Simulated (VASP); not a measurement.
# BaZrO3 (Pm-3m) in VASP: notebook, part 2 of 2

VASP 6.6.1. Earlier steps stand in the parts before.

## (3) Single point, r2SCAN (13.53 Å³/atom)

This run uses another cell than the first one, of 13.53 Å³/atom.

POSCAR reads:

```
BaZrO3
1.0
    4.0750346269      0.0000000000      0.0000000000
    0.0000000000      4.0750346269      0.0000000000
    0.0000000000      0.0000000000      4.0750346269
Ba Zr O
1 1 3
Direct
    0.0000000000      0.0000000000      0.0000000000
    0.5000000000      0.5000000000      0.5000000000
    0.0000000000      0.5000000000      0.5000000000
    0.5000000000      0.0000000000      0.5000000000
    0.5000000000      0.5000000000      0.0000000000
```

INCAR.step1 reads:

```
SYSTEM = BaZrO3
ALGO = Normal
EDIFF = 1E-5
ENCUT = 1480
GGA = PE
GGA_COMPAT = .FALSE.
ISMEAR = 0
LASPH = .TRUE.
LCHARG = .FALSE.
LREAL = .FALSE.
LWAVE = .TRUE.
NBANDS = 28
NELM = 120
PREC = Accurate
SIGMA = 0.02
```

INCAR.step2 reads:

```
SYSTEM = BaZrO3
ALGO = Normal
EDIFF = 1E-6
ENCUT = 1480
GGA_COMPAT = .FALSE.
ISIF = 2
ISMEAR = 0
ISTART = 1
LASPH = .TRUE.
LCHARG = .FALSE.
LMIXTAU = .TRUE.
LREAL = .FALSE.
LWAVE = .FALSE.
METAGGA = R2SCAN
NBANDS = 28
NELM = 120
PREC = Accurate
SIGMA = 0.02
```

KPOINTS reads:

```
k-points
0
G
  6 6 6
  0 0 0
```

Potentials or basis: VASP PAW PBE potentials, release 64 (Ba_sv, Zr_sv, O_h).

The run is started by

```console
$ cat potpaw_PBE.64/Ba_sv/POTCAR potpaw_PBE.64/Zr_sv/POTCAR potpaw_PBE.64/O_h/POTCAR > POTCAR
$ cp INCAR.step1 INCAR
$ mpirun -np 1 vasp_std > vasp.out
$ cp INCAR.step2 INCAR
$ mpirun -np 1 vasp_std > vasp.out
```

OUTCAR:

```text
SYSTEM = BaZrO3
   EDIFF = 1E-6
   ENCUT = 1480
   ISIF = 2
   ISMEAR = 0
   ISTART = 1
   LASPH = .TRUE.
   LREAL = .FALSE.
   METAGGA = R2SCAN
   NELM = 120
   PREC = Accurate

 ion  position               nearest neighbor table
   1  0.000  0.000  0.000-   3 2.88   4 2.88   5 2.88   3 2.88   4 2.88   3 2.88   5 2.88   3 2.88
                             4 2.88   5 2.88   4 2.88   5 2.88   2 3.53   2 3.53   2 3.53   2 3.53
   2  0.500  0.500  0.500-   3 2.04   4 2.04   5 2.04   5 2.04   4 2.04   3 2.04   1 3.53   1 3.53
                             1 3.53   1 3.53   1 3.53   1 3.53   1 3.53   1 3.53
   3  0.000  0.500  0.500-   2 2.04   2 2.04   1 2.88   1 2.88   1 2.88   1 2.88
   4  0.500  0.000  0.500-   2 2.04   2 2.04   1 2.88   1 2.88   1 2.88   1 2.88
   5  0.500  0.500  0.000-   2 2.04   2 2.04   1 2.88   1 2.88   1 2.88   1 2.88

  LATTYP: Found a simple cubic cell.
 ALAT       =     4.0750346269

  Lattice vectors:

 A1 = (   4.0750346269,   0.0000000000,   0.0000000000)
 A2 = (   0.0000000000,   4.0750346269,   0.0000000000)
 A3 = (   0.0000000000,   0.0000000000,   4.0750346269)

Analysis of symmetry for initial positions (statically):
=====================================================================
 Subroutine PRICEL returns:
 Original cell was already a primitive cell.

 Routine SETGRP: Setting up the symmetry group for a
 simple cubic supercell.

 Subroutine GETGRP returns: Found 48 space group operations
 (whereof 48 operations were pure point group operations)
 out of a pool of 48 trial point group operations.

The static configuration has the point symmetry O_h .

Analysis of symmetry for dynamics (positions and initial velocities):
=====================================================================
 Subroutine PRICEL returns:
 Original cell was already a primitive cell.

 Routine SETGRP: Setting up the symmetry group for a
 simple cubic supercell.
[... 125 lines left out ...]
     AMIX     =   0.40;   BMIX     =  1.00
     AMIX_MAG =   1.60;   BMIX_MAG =  1.00
  volume/ion in A,a.u.               =      13.53        91.33
  Fermi-wavevector in a.u.,A,eV,Ry     =   1.373927  2.596345 25.683367  1.887674
  Thomas-Fermi vector in A             =   2.499399
   LORBIT       =      0    0 simple, 1 ext, 2 COOP (PROOUT), +10 PAW based schemes
   METAGGA = R2SCAN    functional components
   LHFCALC =     F    Hartree Fock is set to
   AEXX    =    0.0000 exact exchange contribution
   IVDW    =     0    specifies the selected vdW correction
   LEPSILON=     F    determine dielectric tensor
   LRPA    =     F    only Hartree local field effects (RPA)
 non-spin polarized calculation
 Gauss-broadening in eV      SIGMA  =   0.02
  energy-cutoff  :     1480.00
  volume of cell :       67.67
 maximum number of plane-waves:      8780
 NGX is ok and might be reduce to    54
   NGX = 25   NGY = 25   NGZ = 25

 number of electron      40.0000004 magnetization

 Free energy of the ion-electron system (eV)
  ---------------------------------------------------
  ext. energy  EPLUGINS =         0.00000000
  ---------------------------------------------------
  free energy    TOTEN  =       -84.72553081 eV

  energy without entropy =      -84.72553081  energy(sigma->0) =      -84.72553081

 E-fermi :   4.6488     XC(G=0): -11.8610

 val. band max:        4.4404961502   @ k =   0.5000   0.5000   0.5000
 cond. band min:       8.3520336356   @ k =   0.0000   0.0000   0.0000
 fundamental gap:      3.9115374854
 Fermi energy:         4.6488057845

 k-point     1 :       0.0000    0.0000    0.0000
  band No.  band energies     occupation
      1     -43.5060      2.00000
      2     -21.3068      2.00000
      3     -21.0812      2.00000
      4     -21.0812      2.00000
      5     -21.0812      2.00000
      6     -13.0201      2.00000
[... 609 lines left out ...]
     27      14.7718      0.00000
     28      14.7718      0.00000

------------------------ aborting loop because EDIFF is reached ----------------------------------------

  FORCE on cell =-STRESS in cart. coord.  units (eV):
  Direction    XX          YY          ZZ          XY          YZ          ZX
  --------------------------------------------------------------------------------------
  -------------------------------------------------------------------------------------
  Total        8.5551175      8.5551175      8.5551175     -0.0000000      0.0000000     -0.0000000
  in kB      202.5548524    202.5548524    202.5548524     -0.0000000      0.0000000     -0.0000000
  external PRESSURE =     202.5548524 kB  Pullay stress =       0.0000000 kB

 VOLUME and BASIS-vectors are now :
 -----------------------------------------------------------------------------
  energy-cutoff  :     1480.00
  volume of cell :       67.67
      direct lattice vectors                 reciprocal lattice vectors
     4.075034627  0.000000000  0.000000000     0.245396688  0.000000000  0.000000000
     0.000000000  4.075034627  0.000000000     0.000000000  0.245396688  0.000000000
     0.000000000  0.000000000  4.075034627     0.000000000  0.000000000  0.245396688

 POSITION                                       TOTAL-FORCE (eV/Angst)
 -----------------------------------------------------------------------------------
      0.00000      0.00000      0.00000         0.000000      0.000000      0.000000
      2.03752      2.03752      2.03752         0.000000      0.000000      0.000000
      0.00000      2.03752      2.03752         0.000000      0.000000      0.000000
      2.03752      0.00000      2.03752         0.000000      0.000000      0.000000
      2.03752      2.03752      0.00000         0.000000      0.000000      0.000000
 -----------------------------------------------------------------------------------
    total drift:                                0.000000      0.000000      0.000000

  FREE ENERGIE OF THE ION-ELECTRON SYSTEM (eV)
  ---------------------------------------------------
  free  energy   TOTEN  =       -84.7255308066 eV

  energy  without entropy=      -84.7255308066  energy(sigma->0) =      -84.72553081
```

OUTCAR.step1:

```text
SYSTEM = BaZrO3
   EDIFF = 1E-5
   ENCUT = 1480
   GGA = PE
   ISMEAR = 0
[... 848 lines left out ...]
      2.03752      2.03752      2.03752         0.000000      0.000000      0.000000
      0.00000      2.03752      2.03752         0.000000      0.000000      0.000000
      2.03752      0.00000      2.03752         0.000000      0.000000      0.000000
      2.03752      2.03752      0.00000         0.000000      0.000000      0.000000
 -----------------------------------------------------------------------------------
    total drift:                                0.000000      0.000000      0.000000

  FREE ENERGIE OF THE ION-ELECTRON SYSTEM (eV)
  ---------------------------------------------------
  free  energy   TOTEN  =       -41.2203130658 eV

  energy  without entropy=      -41.2203130658  energy(sigma->0) =      -41.22031307
```

Wall time 5.8 min (1 thread of Intel Xeon 6975P-C (Granite Rapids), shared host); peak memory 0.55 GiB.

Results:

- Free energy: -84.7255 eV
- Pressure: 20.3 GPa
- Band gap on the k mesh: 3.91 eV (least direct gap 4.03 eV)

Levels at points of the mesh, in eV from the valence-band top:
```tsv
k point	band 18	band 19	band 20	band 21	band 22	band 23
(0.00, 0.00, 0.00)	-0.12	-0.12	-0.12	3.91	3.91	3.91
(0.50, 0.00, 0.00)	-1.84	-0.31	-0.31	4.44	6.84	6.84
(0.50, 0.50, 0.00)	-0.92	-0.56	-0.09	6.79	6.79	7.50
(0.50, 0.50, 0.50)	0.00	0.00	0.00	6.99	6.99	6.99
```

Caveat: the cell stands under pressure; the PAW data sets were made with another functional, which shifts forces and pressure a little; spin-orbit coupling is left out, which moves the levels of the heavy elements.
